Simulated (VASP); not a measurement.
# Ga16Sb16H (a cell with a defect) in VASP: a series of runs

Runs on Ga16Sb16H (a cell with a defect). Level: PBE. Tasks: single point.

Everything below comes from runs of VASP 6.6.1. Logs are shortened: lines on timing, memory, paths and dates and some standing lists are left out, and cuts for length are marked.

## (1) The cell of the first run

The cell holds a defect, 33 atoms: a = 10.622 Å, b = 10.622 Å, c = 10.622 Å, α = 109.47°, β = 109.47°, γ = 109.47°.

## (2) Single point, PBE

The input, INCAR:

```
SYSTEM = Ga16Sb16H
PREC     = Accurate       ! precision mode
ENCUT    = 400            ! plane-wave cutoff, eV
EDIFF    = 1E-6           ! SCF threshold, eV
ISMEAR   = -1             ! smearing method
SIGMA    = 0.01           ! smearing width, eV
LREAL    = Auto         
LASPH    = .True.         ! aspherical terms in the spheres
NELM     = 120            ! most SCF steps
ALGO     = Normal         ! electronic algorithm
ISIF     = 2              ! what is computed and relaxed
LWAVE    = .False.        ! write WAVECAR
LCHARG   = .False.        ! write CHGCAR
GGA      = PE             ! functional
NBANDS   = 166            ! bands
NELECT   = 288.0        
GGA_COMPAT= .False.
```

The input, KPOINTS:

```
Automatic mesh
0
Gamma
  1 1 1
  0 0 0
```

The input, POSCAR:

```
Ga16Sb16H
1.0
   -6.1326088200      6.1326088200     -6.1326088200
    6.1326088200      6.1326088200      6.1326088200
    6.1326088200     -6.1326088200     -6.1326088200
Ga Sb H
16 16 1
Direct
   -0.0149892864     -0.0025605373      0.0005160959
   -0.0117897873      0.2496746191      0.7409075346
   -0.0104164719      0.4911891516      0.4998419838
   -0.0163960463      0.7493756242      0.2467169255
    0.2368464557      0.0025168809      0.7530489902
    0.2659169728      0.2486859590      0.4999923030
    0.2376417680      0.5025754234      0.2531365930
    0.2609337454      0.7590212005      0.0098990169
    0.4878728801     -0.0154231098      0.4998254203
    0.4890332676      0.2501027528      0.2341735069
    0.4842947992      0.4967384684     -0.0007865240
    0.4843229556      0.7494251857      0.7467266161
    0.7473242628      0.0085533583      0.2589092336
    0.7510058168      0.2490286860     -0.0099608867
    0.7547567787      0.5157528091      0.7656589718
    0.7509479662      0.7400270974      0.5000263148
    0.0006580957      0.0059626444      0.2563809204
    0.0049781966      0.2500109055     -0.0060507354
    0.0072306135      0.5109278118      0.7607938831
    0.0044581100      0.7437997118      0.4998982721
    0.2377573851     -0.0017457584      0.0005947719
    0.2440404479      0.2494023269      0.7434335158
    0.2449893785      0.4925697200      0.4999346559
    0.2369722454      0.7495927077      0.2487105211
    0.4882567884      0.0008901200      0.7510568491
    0.5705715204      0.2503352028      0.4998727724
    0.4888933664      0.5012381120      0.2509181051
    0.5108675042      0.7559015908      0.0058605359
    0.7451916528     -0.0114662851      0.4999347618
    0.7462772861      0.2498744853      0.2389914850
    0.7370356996      0.4975010181     -0.0007577283
    0.7377864977      0.7501461973      0.7489887838
    0.7366609420      0.2492589400      0.4998245113
```

Potentials or basis: VASP PAW PBE potentials, release 64 (Ga_d, Sb, H).

Run with:

```bash
$ cat potpaw_PBE.64/Ga_d/POTCAR potpaw_PBE.64/Sb/POTCAR potpaw_PBE.64/H/POTCAR > POTCAR
$ mpirun -np 1 vasp_gam > vasp.out
```

OUTCAR:

```text
SYSTEM = Ga16Sb16H
   PREC = Accurate
   ENCUT = 400
   EDIFF = 1E-6
   ISMEAR = -1
   LREAL = Auto
   LASPH = .True.
   NELM = 120
   ISIF = 2
   GGA = PE
   NELECT = 288.0

 ion  position               nearest neighbor table
   1  0.985  0.997  0.001-  17 2.64  32 2.64  18 2.65  21 2.68
   2  0.988  0.250  0.741-  18 2.63  19 2.64  29 2.65  22 2.71
   3  0.990  0.491  0.500-  20 2.63  30 2.65  19 2.65  23 2.71
   4  0.984  0.749  0.247-  17 2.64  31 2.64  20 2.65  24 2.68
   5  0.237  0.003  0.753-  22 2.64  21 2.64  20 2.65  25 2.68
   6  0.266  0.249  0.500-  22 2.67  17 2.67  23 2.67  26 3.23
[... 17 lines left out ...]
  24  0.237  0.750  0.249-   9 2.61   7 2.64   8 2.66   4 2.68
  25  0.488  0.001  0.751-   9 2.61  12 2.64  14 2.66   5 2.68
  26  0.571  0.250  0.500-  33 1.77  10 2.66  15 2.66   9 2.66   6 3.23
  27  0.489  0.501  0.251-  10 2.61  11 2.64  16 2.66   7 2.68
  28  0.511  0.756  0.006-  13 2.63  11 2.65  12 2.65   8 2.68
  29  0.745  0.989  0.500-   2 2.65  13 2.65  16 2.66   9 2.72
  30  0.746  0.250  0.239-  13 2.64   3 2.65  14 2.66  10 2.72
  31  0.737  0.498  0.999-  15 2.61   4 2.64  14 2.66  11 2.68
  32  0.738  0.750  0.749-  15 2.61   1 2.64  16 2.66  12 2.68
  33  0.737  0.249  0.500-  26 1.77

  LATTYP: Found a body centered cubic cell.
 ALAT       =    12.2652176400

  Lattice vectors:

 A1 = (  -6.1326088200,   6.1326088200,  -6.1326088200)
 A2 = (   6.1326088200,   6.1326088200,   6.1326088200)
 A3 = (   6.1326088200,  -6.1326088200,  -6.1326088200)

Analysis of symmetry for initial positions (statically):
=====================================================================
 Subroutine PRICEL returns:
 Original cell was already a primitive cell.

 Routine SETGRP: Setting up the symmetry group for a
 body centered cubic supercell.

 Subroutine GETGRP returns: Found  1 space group operations
 (whereof  1 operations were pure point group operations)
 out of a pool of 48 trial point group operations.

The static configuration has the point symmetry C_1 .

Analysis of symmetry for dynamics (positions and initial velocities):
=====================================================================
 Subroutine PRICEL returns:
 Original cell was already a primitive cell.

 Routine SETGRP: Setting up the symmetry group for a
 body centered cubic supercell.

 Subroutine GETGRP returns: Found  1 space group operations
 (whereof  1 operations were pure point group operations)
 out of a pool of 48 trial point group operations.

The dynamic configuration has the point symmetry C_1 .

 Subroutine INISYM returns: Found  1 space group operations
[... 137 lines left out ...]
   EDIFFG = 0.1E-04   stopping-criterion for IOM
   NSW    =      0    number of steps for IOM
[... 5 lines left out ...]
   TEBEG  =    0.0;   TEEND  =   0.0 temperature during run
   PSTRESS=    0.0 pullay stress
   NELECT =     288.0000    total number of electrons
   NUPDOWN=      -1.0000    fix difference up-down
   EMIN   =  10.00;   EMAX   =-10.00  energy-range for DOS
   EFERMI =   0.00;   METHOD = LEGACY
   ISMEAR =    -1;   SIGMA  =   0.01  broadening in eV -4-tet -1-fermi 0-gaus
   EFERMI_NEDOS =   21; number of points for ismear=-14 and -15
   IALGO  =     38    algorithm
   IMIX   =      4    mixing-type and parameters
     AMIX     =   0.40;   BMIX     =  1.00
     AMIX_MAG =   1.60;   BMIX_MAG =  1.00
  volume/ion in A,a.u.               =      27.96       188.66
  Fermi-wavevector in a.u.,A,eV,Ry     =   1.110556  2.098646 16.780531  1.233334
  Thomas-Fermi vector in A             =   2.247109
   LORBIT       =      0    0 simple, 1 ext, 2 COOP (PROOUT), +10 PAW based schemes
   GGA     = PE    functional components
   LHFCALC =     F    Hartree Fock is set to
   AEXX    =    0.0000 exact exchange contribution
   IVDW    =     0    specifies the selected vdW correction
   LEPSILON=     F    determine dielectric tensor
   LRPA    =     F    only Hartree local field effects (RPA)
 non-spin polarized calculation
  energy-cutoff  :      400.00
  volume of cell :      922.56
 maximum number of plane-waves:      8379
 NGX is ok and might be reduce to    70
   NGX = 35   NGY = 35   NGZ = 35

 number of electron     288.0000026 magnetization

 Free energy of the ion-electron system (eV)
  ---------------------------------------------------
  ext. energy  EPLUGINS =         0.00000000
  ---------------------------------------------------
  free energy    TOTEN  =      -120.06282614 eV

  energy without entropy =     -120.05736926  energy(sigma->0) =     -120.06009770

 E-fermi :   4.7997     XC(G=0):  -9.0457

 val. band max:        4.7580240154   @ k =   0.0000   0.0000   0.0000
 cond. band min:       4.8353012709   @ k =   0.0000   0.0000   0.0000
 fundamental gap:      0.0772772555
 Fermi energy:         4.7997318730

 k-point     1 :       0.0000    0.0000    0.0000
  band No.  band energies     occupation
      1     -10.3141      2.00000
      2     -10.3113      2.00000
      3     -10.3111      2.00000
      4     -10.3105      2.00000
      5     -10.3042      2.00000
      6     -10.3040      2.00000
[... 148 lines left out ...]
    155       6.7200      0.00000
    156       6.7453      0.00000
 [bands above 156 left out]

------------------------ aborting loop because EDIFF is reached ----------------------------------------

  FORCE on cell =-STRESS in cart. coord.  units (eV):
  Direction    XX          YY          ZZ          XY          YZ          ZX
  --------------------------------------------------------------------------------------
  -------------------------------------------------------------------------------------
  Total        2.7731104      2.8181128      2.7734488      2.9456060      2.9450616     -2.9630136
  in kB        4.8159499      4.8941038      4.8165376      5.1155162      5.1145708     -5.1457472
  external PRESSURE =       4.8421971 kB  Pullay stress =       0.0000000 kB

 VOLUME and BASIS-vectors are now :
 -----------------------------------------------------------------------------
  energy-cutoff  :      400.00
  volume of cell :      922.56
      direct lattice vectors                 reciprocal lattice vectors
    -6.132608820  6.132608820 -6.132608820     0.000000000  0.081531370 -0.081531370
     6.132608820  6.132608820  6.132608820     0.081531370  0.081531370  0.000000000
     6.132608820 -6.132608820 -6.132608820     0.081531370  0.000000000 -0.081531370

 POSITION                                       TOTAL-FORCE (eV/Angst)
 -----------------------------------------------------------------------------------
      0.07939     12.15443      0.07306        -0.005352     -0.002406     -0.003398
      0.01455      3.04777     -9.07285        -0.005735      0.002802     -0.002500
      0.00888      6.01566     -6.12179         0.004753     -0.003324      0.004466
      0.07659      9.11467     -2.94945        -0.009488      0.006888     -0.004813
      3.18110     -3.15023     -6.05521        -0.003653      0.006232     -0.010021
      2.96059      0.08960     -3.17193        -0.003330      0.006523     -0.002281
[... 25 lines left out ...]
      4.66905      4.53165     -4.51746         0.001882     -0.005993      0.008521
      0.07618      2.98103     -6.05427        -0.042664      0.045566     -0.043418
 -----------------------------------------------------------------------------------
    total drift:                                0.017804      0.008528      0.015408

  FREE ENERGIE OF THE ION-ELECTRON SYSTEM (eV)
  ---------------------------------------------------
  free  energy   TOTEN  =      -120.0628261386 eV

  energy  without entropy=     -120.0573692623  energy(sigma->0) =     -120.06009770
```

OSZICAR:

```text
N       E                     dE             d eps       ncg     rms          rms(c)
DAV:   1     0.367388269756E+04    0.36739E+04   -0.10787E+05   348   0.219E+03
DAV:   2     0.839635321696E+03   -0.28342E+04   -0.27586E+04   348   0.633E+02
DAV:   3    -0.143056280840E+02   -0.85394E+03   -0.81159E+03   416   0.214E+02
DAV:   4    -0.112589454002E+03   -0.98284E+02   -0.89995E+02   376   0.691E+01
DAV:   5    -0.120851044576E+03   -0.82616E+01   -0.81683E+01   400   0.214E+01    0.147E+01
DAV:   6    -0.120220352425E+03    0.63069E+00   -0.39423E+00   408   0.833E+00    0.754E+00
DAV:   7    -0.120023991393E+03    0.19636E+00   -0.15425E+00   380   0.413E+00    0.179E+00
DAV:   8    -0.120048129237E+03   -0.24138E-01   -0.25024E-01   400   0.310E+00    0.615E-01
DAV:   9    -0.120057313315E+03   -0.91841E-02   -0.53814E-02   384   0.161E+00    0.211E-01
DAV:  10    -0.120060612787E+03   -0.32995E-02   -0.16797E-02   384   0.112E+00    0.102E-01
DAV:  11    -0.120062100226E+03   -0.14874E-02   -0.55913E-03   392   0.455E-01    0.603E-02
DAV:  12    -0.120062700921E+03   -0.60070E-03   -0.21380E-03   352   0.410E-01    0.237E-02
DAV:  13    -0.120062774930E+03   -0.74009E-04   -0.55205E-04   376   0.187E-01    0.108E-02
DAV:  14    -0.120062819167E+03   -0.44237E-04   -0.35944E-04   480   0.789E-02    0.717E-03
DAV:  15    -0.120062824143E+03   -0.49761E-05   -0.16028E-05   352   0.391E-02    0.317E-03
DAV:  16    -0.120062825639E+03   -0.14956E-05   -0.38559E-06   272   0.146E-02    0.131E-03
DAV:  17    -0.120062826139E+03   -0.50004E-06   -0.12930E-06   192   0.102E-02
   1 F= -.12006283E+03 E0= -.12006010E+03  d E =-.545688E-02
```

stdout:

```text
POSCAR found type information on POSCAR GaSbH
 POSCAR found :  3 types and      33 ions
 scaLAPACK will be used
 LDA part: xc-table for (Slater+PW92), standard interpolation
 POSCAR, INCAR and KPOINTS ok, starting setup
 FFT: planning ... GRIDC
 FFT: planning ... GRID_SOFT
 FFT: planning ... GRID
 WAVECAR not read
 entering main loop
 the old and the new charge density differ
 old charge density:   289.00000 new  288.00000
    0.147E+01
```

Wall time 5.4 min (1 thread of Intel Xeon Platinum 8488C (Sapphire Rapids), shared host); peak memory 0.67 GiB.

Results:

```yaml
Free_energy: -120.0628 eV
Largest_force: 0.081 eV/Å
```

Forces in eV/Å, atoms in the order of the input:
```
Ga  -0.005 -0.002 -0.003
Ga  -0.006  0.003 -0.003
Ga   0.005 -0.003  0.004
Ga  -0.009  0.007 -0.005
Ga  -0.004  0.006 -0.010
Ga  -0.003  0.007 -0.002
Ga  -0.001  0.005 -0.004
Ga  -0.004  0.000  0.000
Ga  -0.002  0.003 -0.002
Ga  -0.001  0.000 -0.002
Ga  -0.004 -0.001 -0.007
Ga  -0.005  0.006 -0.002
Ga  -0.002  0.001 -0.004
Ga  -0.002  0.002 -0.003
Ga  -0.002 -0.001 -0.001
Ga   0.001  0.004  0.002
Sb   0.006  0.003  0.006
Sb   0.000  0.003 -0.010
Sb  -0.002 -0.002  0.002
Sb  -0.012  0.004 -0.010
Sb   0.010 -0.008  0.011
Sb   0.004  0.002  0.009
Sb   0.003 -0.003  0.003
Sb   0.005 -0.005  0.006
Sb   0.005 -0.006  0.005
Sb   0.044 -0.053  0.043
Sb   0.008 -0.008  0.002
Sb  -0.008  0.006 -0.002
Sb   0.004 -0.001  0.004
Sb   0.005  0.000 -0.004
Sb   0.012 -0.010  0.012
Sb   0.002 -0.006  0.009
H   -0.043  0.046 -0.043
```

Caveat: the k points lie up to 0.72 Å⁻¹ apart; the cell carries a net charge on a neutralising background, which shifts energy and pressure; the cell is charged against a uniform background, so pressure and absolute levels hang on convention; spin-orbit coupling is left out, which moves the levels of the heavy elements.

## (3) Single point, PBE

The input, INCAR:

```
SYSTEM = Ga16Sb16H
PREC     = Accurate       ! precision mode
ENCUT    = 400            ! plane-wave cutoff, eV
EDIFF    = 1E-6           ! SCF threshold, eV
ISMEAR   = -1             ! smearing method
SIGMA    = 0.01           ! smearing width, eV
LREAL    = Auto         
LASPH    = .TRUE.         ! aspherical terms in the spheres
NELM     = 120            ! most SCF steps
ALGO     = Normal         ! electronic algorithm
ISIF     = 2              ! what is computed and relaxed
LWAVE    = .FALSE.        ! write WAVECAR
LCHARG   = .FALSE.        ! write CHGCAR
GGA      = PE             ! functional
NBANDS   = 166            ! bands
NELECT   = 288.0        
GGA_COMPAT= .FALSE.
```

The input, KPOINTS:

```
Automatic mesh
0
G
  1 1 1
  0 0 0
```

The input, POSCAR:

```
Ga16Sb16H
1.0
   -6.1326088200      6.1326088200     -6.1326088200
    6.1326088200      6.1326088200      6.1326088200
    6.1326088200     -6.1326088200     -6.1326088200
Ga Sb H
16 16 1
Direct
   -0.0149892978     -0.0025604927      0.0005160936
   -0.0117897623      0.2496746564      0.7409075213
   -0.0104165294      0.4911890826      0.4998419253
   -0.0163960401      0.7493756955      0.2467169429
    0.2368465106      0.0025168734      0.7530490099
    0.2659169283      0.2486859255      0.4999922692
    0.2376417676      0.5025754276      0.2531365599
    0.2609337310      0.7590211828      0.0098989683
    0.4878728756     -0.0154231262      0.4998253745
    0.4890333116      0.2501027776      0.2341735046
    0.4842947899      0.4967385153     -0.0007865331
    0.4843229998      0.7494252666      0.7467266598
    0.7473242847      0.0085533745      0.2589092255
    0.7510058338      0.2490286834     -0.0099609321
    0.7547567660      0.5157527722      0.7656589777
    0.7509479465      0.7400270640      0.5000262678
    0.0006581212      0.0059627152      0.2563809377
    0.0049781424      0.2500108918     -0.0060507691
    0.0072306096      0.5109278273      0.7607938378
    0.0044581353      0.7437996836      0.4998982635
    0.2377574606     -0.0017457497      0.0005947713
    0.2440405126      0.2494023416      0.7434335262
    0.2449893747      0.4925697348      0.4999346265
    0.2369723135      0.7495927321      0.2487105480
    0.4882568068      0.0008901595      0.7510568724
    0.5705715304      0.2503352236      0.4998727442
    0.4888933222      0.5012380685      0.2509180913
    0.5108674941      0.7559016295      0.0058605564
    0.7451915872     -0.0114663273      0.4999347080
    0.7462772589      0.2498744898      0.2389914379
    0.7370357596      0.4975010782     -0.0007576710
    0.7377865005      0.7501461670      0.7489887477
    0.7366609599      0.2492589279      0.4998244776
```

Potentials or basis: VASP PAW PBE potentials, release 64 (Ga_d, Sb, H).

Run with:

```bash
$ cat potpaw_PBE.64/Ga_d/POTCAR potpaw_PBE.64/Sb/POTCAR potpaw_PBE.64/H/POTCAR > POTCAR
$ mpirun -np 1 vasp_gam > vasp.out
```

Wall time 5.4 min (1 thread of Intel Xeon Platinum 8488C (Sapphire Rapids), shared host); peak memory 0.67 GiB.

Results (log left out):

```yaml
Free_energy: -120.0628 eV
Largest_force: 0.081 eV/Å
```

Forces in eV/Å, atoms in the order of the input:
```
Ga  -0.005 -0.002 -0.003
Ga  -0.006  0.003 -0.003
Ga   0.005 -0.003  0.004
Ga  -0.009  0.007 -0.005
Ga  -0.004  0.006 -0.010
Ga  -0.003  0.007 -0.002
Ga  -0.001  0.005 -0.004
Ga  -0.004  0.000  0.000
Ga  -0.002  0.003 -0.002
Ga  -0.001  0.000 -0.002
Ga  -0.004 -0.001 -0.007
Ga  -0.005  0.006 -0.002
Ga  -0.002  0.001 -0.004
Ga  -0.002  0.002 -0.003
Ga  -0.002 -0.001 -0.001
Ga   0.001  0.004  0.002
Sb   0.006  0.003  0.006
Sb   0.000  0.003 -0.010
Sb  -0.002 -0.002  0.002
Sb  -0.012  0.004 -0.010
Sb   0.010 -0.008  0.011
Sb   0.004  0.002  0.009
Sb   0.003 -0.003  0.003
Sb   0.005 -0.005  0.006
Sb   0.005 -0.006  0.005
Sb   0.044 -0.053  0.043
Sb   0.008 -0.008  0.002
Sb  -0.008  0.006 -0.002
Sb   0.004 -0.001  0.004
Sb   0.005  0.000 -0.004
Sb   0.012 -0.010  0.012
Sb   0.002 -0.006  0.009
H   -0.043  0.046 -0.043
```

Levels at points of the mesh, in eV from the Fermi level:
| k point | band 140 | band 141 | band 142 | band 143 | band 144 | band 145 | band 146 | band 147 | band 148 | band 149 |
| --- | --- | --- | --- | --- | --- | --- | --- | --- | --- | --- |
| (0.00, 0.00, 0.00) | -1.03 | -1.03 | -0.52 | -0.04 | -0.04 | 0.04 | 0.54 | 0.99 | 0.99 | 1.23 |

Caveat: the k points lie up to 0.72 Å⁻¹ apart; the cell carries a net charge on a neutralising background, which shifts energy and pressure; the cell is charged against a uniform background, so pressure and absolute levels hang on convention; spin-orbit coupling is left out, which moves the levels of the heavy elements.
